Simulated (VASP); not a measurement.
# Pb (P6_3/mmc) in VASP: notebook

Pb is run at these levels: PBEsol; tasks: single point.

All numbers are computed with VASP 6.6.1; they aren't measurements. Logs are shortened: lines on timing, memory, paths and dates and some standing lists are left out, and cuts for length are marked.

### 1 The cell of the first run

It takes space group P6_3/mmc (No. 194, hexagonal). Conventional cell: a = 3.513 Å, b = 3.513 Å, c = 5.564 Å, α = 90.00°, β = 90.00°, γ = 120.00°. Pb (site symmetry -6m2) has 12 Pb at 3.44 to 3.51 Å within 4.5 Å.

This isn't the form of Pb at room conditions, which is fcc.

### 2 Single point, PBEsol

The input, INCAR:

```
  ALGO = Normal
  EDIFF = 1E-6
  ENCUT = 500
  GGA = PS
  GGA_COMPAT = False
  ISIF = 2
  ISMEAR = 1
  LASPH = True
  LCHARG = False
  LREAL = False
  LWAVE = False
  NBANDS = 21
  NELM = 120
  PREC = Accurate
  SIGMA = 0.05
```

The input, KPOINTS:

```
k-points
0
Gamma
  7 7 4
```

The input, POSCAR:

```
Pb
1.0
    3.5126936256      0.0000000000      0.0000000000
   -1.7563468128      3.0420819155      0.0000000000
    0.0000000000      0.0000000000      5.5639844519
Pb
2
Direct
    0.3333333333      0.6666666667      0.2500000000
    0.6666666667      0.3333333333      0.7500000000
```

Potentials or basis: VASP PAW PBE potentials, release 64 (Pb_d).

Launch:

```
cat potpaw_PBE.64/Pb_d/POTCAR > POTCAR
mpirun -np 1 vasp_std > vasp.out
```

OUTCAR:

```text
EDIFF = 1E-6
   ENCUT = 500
   GGA = PS
   ISIF = 2
   ISMEAR = 1
   LASPH = True
   LREAL = False
   NELM = 120
   PREC = Accurate

 ion  position               nearest neighbor table
   1  0.333  0.667  0.250-   2 3.44   2 3.44   2 3.44   2 3.44   2 3.44   2 3.44
   2  0.667  0.333  0.750-   1 3.44   1 3.44   1 3.44   1 3.44   1 3.44   1 3.44

  LATTYP: Found a hexagonal cell.
 ALAT       =     3.5126936256
 C/A-ratio  =     1.5839651973

  Lattice vectors:

 A1 = (   3.5126936256,   0.0000000000,   0.0000000000)
 A2 = (  -1.7563468128,   3.0420819155,   0.0000000000)
 A3 = (   0.0000000000,   0.0000000000,   5.5639844519)

Analysis of symmetry for initial positions (statically):
=====================================================================
 Subroutine PRICEL returns:
 Original cell was already a primitive cell.

 Routine SETGRP: Setting up the symmetry group for a
 hexagonal supercell.

 Subroutine GETGRP returns: Found 24 space group operations
 (whereof 12 operations were pure point group operations)
 out of a pool of 24 trial point group operations.

The static configuration has the point symmetry D_3d.
 The point group associated with its full space group is D_6h.

Analysis of symmetry for dynamics (positions and initial velocities):
=====================================================================
 Subroutine PRICEL returns:
 Original cell was already a primitive cell.

 Routine SETGRP: Setting up the symmetry group for a
 hexagonal supercell.

 Subroutine GETGRP returns: Found 24 space group operations
 (whereof 12 operations were pure point group operations)
 out of a pool of 24 trial point group operations.

The dynamic configuration has the point symmetry D_3d.
 The point group associated with its full space group is D_6h.

 Subroutine INISYM returns: Found 24 space group operations
 (whereof 12 operations are pure point group operations),
 and found     1 'primitive' translations

----------------------------------------------------------------------------------------

                                     Primitive cell

  volume of cell :      59.4562

  direct lattice vectors                    reciprocal lattice vectors
     3.512693626  0.000000000  0.000000000     0.284681816  0.164361123  0.000000000
    -1.756346813  3.042081915  0.000000000     0.000000000  0.328722246  0.000000000
     0.000000000  0.000000000  5.563984452     0.000000000  0.000000000  0.179727317

  length of vectors
     3.512693626  3.512693626  5.563984452     0.328722246  0.328722246  0.179727317

  position of ions in fractional coordinates (direct lattice)
     0.333333333  0.666666667  0.250000000
     0.666666667  0.333333333  0.750000000

  ion indices of the primitive-cell ions
   primitive index   ion index
                 1           1
                 2           2

----------------------------------------------------------------------------------------

 KPOINTS: k-points

Automatic generation of k-mesh.
 Grid dimensions read from file:
 generate k-points for:    7    7    4

 Generating k-lattice:

  Cartesian coordinates                     Fractional coordinates (reciprocal lattice)
     0.040668831  0.023480160  0.000000000     0.142857143 -0.000000000  0.000000000
     0.000000000  0.046960321  0.000000000     0.000000000  0.142857143  0.000000000
     0.000000000  0.000000000  0.044931829     0.000000000  0.000000000  0.250000000

  Length of vectors
     0.046960321  0.046960321  0.044931829

  Shift w.r.t. Gamma in fractional coordinates (k-lattice)
     0.000000000  0.000000000  0.000000000

 Subroutine IBZKPT returns following result:
 ===========================================

 Found     24 irreducible k-points:

 Following reciprocal coordinates:
            Coordinates               Weight
  0.000000  0.000000  0.000000      1.000000
  0.142857  0.000000  0.000000      6.000000
  0.285714  0.000000  0.000000      6.000000
  0.428571  0.000000  0.000000      6.000000
  0.142857  0.142857  0.000000      6.000000
  0.285714  0.142857  0.000000     12.000000
[... 16 lines left out ...]
  0.428571  0.142857  0.500000      6.000000
  0.285714  0.285714  0.500000      6.000000
   k-points           NKPTS =     24   k-points in BZ     NKDIM =     24   number of bands    NBANDS=     21
   number of dos      NEDOS =    301   number of ions     NIONS =      2
   total plane-waves  NPLWV =  32928
   dimension x,y,z NGX =    28 NGY =   28 NGZ =   42
   dimension x,y,z NGXF=    56 NGYF=   56 NGZF=   84
   ions per type =               2
   NGX,Y,Z   is equivalent  to a cutoff of  13.25, 13.25, 12.55 a.u.
   NGXF,Y,Z  is equivalent  to a cutoff of  26.50, 26.50, 25.10 a.u.
 SYSTEM =  unknown system
   PREC   = accura    normal or accurate (medium, high low for compatibility)
   ISTART =      0    job   : 0-new  1-cont  2-samecut
   ICHARG =      2    charge: 1-file 2-atom 10-const
   ISPIN  =      1    spin polarized calculation?
   LNONCOLLINEAR =      F non collinear calculations
   LSORBIT =      F    spin-orbit coupling
   LASPH  =      T    aspherical Exc in radial PAW
   ENCUT  =  500.0 eV  36.75 Ry    6.06 a.u.   6.40  6.40 10.14*2*pi/ulx,y,z
   NELM   =    120;   NELMIN=  2; NELMDL= -5     # of ELM steps
   EDIFF  = 0.1E-05   stopping-criterion for ELM
   LREAL  =      F    real-space projection
   EDIFFG = 0.1E-04   stopping-criterion for IOM
   NSW    =      0    number of steps for IOM
   IBRION =     -1    ionic relax: 0-MD 1-quasi-New 2-CG
   NFREE  =      0    steps in history (QN), initial steepest desc. (CG)
   ISIF   =      2    stress and relaxation
   ISYM   =      2    0-nonsym 1-usesym 2-fastsym
   POTIM  = 0.5000    time-step for ionic-motion
   TEBEG  =    0.0;   TEEND  =   0.0 temperature during run
   PSTRESS=    0.0 pullay stress
   NELECT =      28.0000    total number of electrons
   NUPDOWN=      -1.0000    fix difference up-down
   EMIN   =  10.00;   EMAX   =-10.00  energy-range for DOS
   EFERMI =   0.00;   METHOD = LEGACY
   ISMEAR =     1;   SIGMA  =   0.05  broadening in eV -4-tet -1-fermi 0-gaus
   EFERMI_NEDOS =   21; number of points for ismear=-14 and -15
   IALGO  =     38    algorithm
   IMIX   =      4    mixing-type and parameters
     AMIX     =   0.40;   BMIX     =  1.00
     AMIX_MAG =   1.60;   BMIX_MAG =  1.00
  volume/ion in A,a.u.               =      29.73       200.62
  Fermi-wavevector in a.u.,A,eV,Ry     =   1.273684  2.406914 22.072348  1.622272
  Thomas-Fermi vector in A             =   2.406494
   LORBIT       =      0    0 simple, 1 ext, 2 COOP (PROOUT), +10 PAW based schemes
   GGA     = PS    functional components
   LHFCALC =     F    Hartree Fock is set to
   AEXX    =    0.0000 exact exchange contribution
   IVDW    =     0    specifies the selected vdW correction
   LEPSILON=     F    determine dielectric tensor
   LRPA    =     F    only Hartree local field effects (RPA)
 non-spin polarized calculation
 Methfessel and Paxton  Order N= 1 SIGMA  =   0.05
  energy-cutoff  :      500.00
  volume of cell :       59.46
 maximum number of plane-waves:      1538
 NGX is ok and might be reduce to    28

 number of electron      27.9999999 magnetization

 Free energy of the ion-electron system (eV)
  ---------------------------------------------------
  ext. energy  EPLUGINS =         0.00000000
  ---------------------------------------------------
  free energy    TOTEN  =        -7.97308247 eV

  energy without entropy =       -7.97307313  energy(sigma->0) =       -7.97307936

 E-fermi :   7.3682     XC(G=0): -10.4395

 val. band max:        7.3383625358   @ k =   0.2857   0.2857   0.0000
 cond. band min:       7.6342706522   @ k =   0.4286   0.1429   0.0000
 fundamental gap:      0.2959081163
 Fermi energy:         7.3682262348

 k-point     1 :       0.0000    0.0000    0.0000
  band No.  band energies     occupation
      1      -9.7263      2.00000
      2      -9.6715      2.00000
      3      -9.6658      2.00000
      4      -9.6658      2.00000
      5      -9.6406      2.00000
      6      -9.6406      2.00000
[... 13 lines left out ...]
     20      16.2126      0.00000
     21      18.7756      0.00000

 k-point     2 :       0.1429    0.0000    0.0000
  band No.  band energies     occupation
      1      -9.7332      2.00000
      2      -9.6827      2.00000
      3      -9.6375      2.00000
      4      -9.6345      2.00000
      5      -9.6314      2.00000
      6      -9.6206      2.00000
[... 13 lines left out ...]
     20      17.6410      0.00000
     21      17.7256      0.00000

 k-point     3 :       0.2857    0.0000    0.0000
  band No.  band energies     occupation
      1      -9.7928      2.00000
      2      -9.6910      2.00000
      3      -9.6714      2.00000
      4      -9.6689      2.00000
      5      -9.6010      2.00000
      6      -9.5186      2.00000
[... 13 lines left out ...]
     20      16.3704      0.00000
     21      17.8903      0.00000

 k-point     4 :       0.4286    0.0000    0.0000
  band No.  band energies     occupation
      1      -9.8380      2.00000
      2      -9.7432      2.00000
      3      -9.6962      2.00000
      4      -9.6875      2.00000
      5      -9.5547      2.00000
      6      -9.5427      2.00000
[... 13 lines left out ...]
     20      15.6437      0.00000
     21      17.5750      0.00000

 k-point     5 :       0.1429    0.1429    0.0000
  band No.  band energies     occupation
      1      -9.7198      2.00000
      2      -9.7181      2.00000
      3      -9.6788      2.00000
      4      -9.6539      2.00000
      5      -9.6037      2.00000
      6      -9.5803      2.00000
[... 13 lines left out ...]
     20      16.2862      0.00000
     21      17.1075      0.00000
[... 382 lines left out ...]
     20      16.4828      0.00000
     21      18.7861      0.00000

 k-point    22 :       0.2857    0.1429    0.5000
  band No.  band energies     occupation
      1      -9.7470      2.00000
      2      -9.7470      2.00000
      3      -9.6696      2.00000
      4      -9.6696      2.00000
      5      -9.5685      2.00000
      6      -9.5685      2.00000
[... 13 lines left out ...]
     20      16.2977      0.00000
     21      17.6133      0.00000

 k-point    23 :       0.4286    0.1429    0.5000
  band No.  band energies     occupation
      1      -9.7518      2.00000
      2      -9.7518      2.00000
      3      -9.6919      2.00000
      4      -9.6919      2.00000
      5      -9.5693      2.00000
      6      -9.5693      2.00000
[... 13 lines left out ...]
     20      15.6881      0.00000
     21      16.6453      0.00000

 k-point    24 :       0.2857    0.2857    0.5000
  band No.  band energies     occupation
      1      -9.7379      2.00000
      2      -9.7379      2.00000
      3      -9.6136      2.00000
      4      -9.6136      2.00000
      5      -9.5828      2.00000
      6      -9.5828      2.00000
[... 13 lines left out ...]
     20      16.5418      0.00000
     21      17.2809      0.00000

------------------------ aborting loop because EDIFF is reached ----------------------------------------

  FORCE on cell =-STRESS in cart. coord.  units (eV):
  Direction    XX          YY          ZZ          XY          YZ          ZX
  --------------------------------------------------------------------------------------
  -------------------------------------------------------------------------------------
  Total       -0.0423351     -0.0423351     -0.0049747      0.0000000      0.0000000     -0.0000000
  in kB       -1.1408124     -1.1408124     -0.1340531      0.0000000      0.0000000     -0.0000000
  external PRESSURE =      -0.8052260 kB  Pullay stress =       0.0000000 kB

 VOLUME and BASIS-vectors are now :
 -----------------------------------------------------------------------------
  energy-cutoff  :      500.00
  volume of cell :       59.46
      direct lattice vectors                 reciprocal lattice vectors
     3.512693626  0.000000000  0.000000000     0.284681816  0.164361123  0.000000000
    -1.756346813  3.042081915  0.000000000     0.000000000  0.328722246  0.000000000
     0.000000000  0.000000000  5.563984452     0.000000000  0.000000000  0.179727317

 POSITION                                       TOTAL-FORCE (eV/Angst)
 -----------------------------------------------------------------------------------
     -0.00000      2.02805      1.39100         0.000000     -0.000000      0.000000
      1.75635      1.01403      4.17299        -0.000000      0.000000      0.000000
 -----------------------------------------------------------------------------------
    total drift:                               -0.000000      0.000000      0.000000

  FREE ENERGIE OF THE ION-ELECTRON SYSTEM (eV)
  ---------------------------------------------------
  free  energy   TOTEN  =        -7.9730824737 eV

  energy  without entropy=       -7.9730731278  energy(sigma->0) =       -7.97307936
```

Wall time 19 s (1 thread of Intel Xeon 8481C, shared host); peak memory 0.18 GiB.

What came out:

- Free energy: -7.9731 eV
- Pressure: -0.1 GPa
- Band gap on the k mesh: zero (bands 14 and 15 overlap by 6.32 eV)

Levels at points of the mesh, in eV from the Fermi level:
| k point | band 12 | band 13 | band 14 | band 15 | band 16 | band 17 |
| --- | --- | --- | --- | --- | --- | --- |
| (0.00, 0.00, 0.00) | -7.94 | -4.29 | 5.27 | 5.27 | 7.19 | 7.19 |
| (0.00, 0.00, 0.50) | -10.67 | 1.09 | 1.09 | 6.19 | 6.19 | 6.19 |

Caveat: the PAW data sets were made with another functional, which shifts forces and pressure a little; spin-orbit coupling is left out, which moves the levels of the heavy elements.

### 3 Single point, PBEsol

This run uses another cell than the first one, of 29.13 Å³/atom.

The input, INCAR:

```
SYSTEM = Pb
  PREC = Accurate
  ENCUT = 500
  EDIFF = 1E-6
  ISMEAR = 1
  SIGMA = 0.05
  LREAL = .False.
  LASPH = .True.
  NELM = 120
  ALGO = Normal
  ISIF = 2
  LWAVE = .False.
  LCHARG = .False.
  GGA = PS
  NBANDS = 21
  GGA_COMPAT = .False.
```

The input, KPOINTS:

```
Automatic mesh
0
Gamma
  7 7 4
  0 0 0
```

The input, POSCAR:

```
Pb
1.0
    3.4891177902      0.0000000000      0.0000000000
   -1.7445588951      3.0216646431      0.0000000000
    0.0000000000      0.0000000000      5.5266411492
Pb
2
Direct
    0.3333333333      0.6666666667      0.2500000000
    0.6666666667      0.3333333333      0.7500000000
```

Potentials or basis: VASP PAW PBE potentials, release 64 (Pb_d).

Launch:

```
cat potpaw_PBE.64/Pb_d/POTCAR > POTCAR
mpirun -np 1 vasp_std > vasp.out
```

It took 14 s on 1 thread of Intel Xeon 8481C, shared host; peak memory 0.18 GiB.

It converged, with:

```
Free energy            : -7.9692 eV
Pressure               : 1.0 GPa
Band gap on the k mesh : zero (bands 14 and 15 overlap by 6.44 eV)
```

Stress tensor (GPa, compression positive):
```
0.94 0.00 0.00
0.00 0.94 0.00
0.00 0.00 1.04
```

Levels at points of the mesh, in eV from the Fermi level:
```
           k point  band 12  band 13  band 14  band 15  band 16  band 17
(0.00, 0.00, 0.00)    -7.94    -4.38     5.39     5.39     7.36     7.36
(0.00, 0.00, 0.50)   -10.77     1.14     1.14     6.33     6.33     6.33
```

Caveat: the PAW data sets were made with another functional, which shifts forces and pressure a little; spin-orbit coupling is left out, which moves the levels of the heavy elements.

The gap in the log of VASP goes by the Fermi energy; the results here count the filled bands.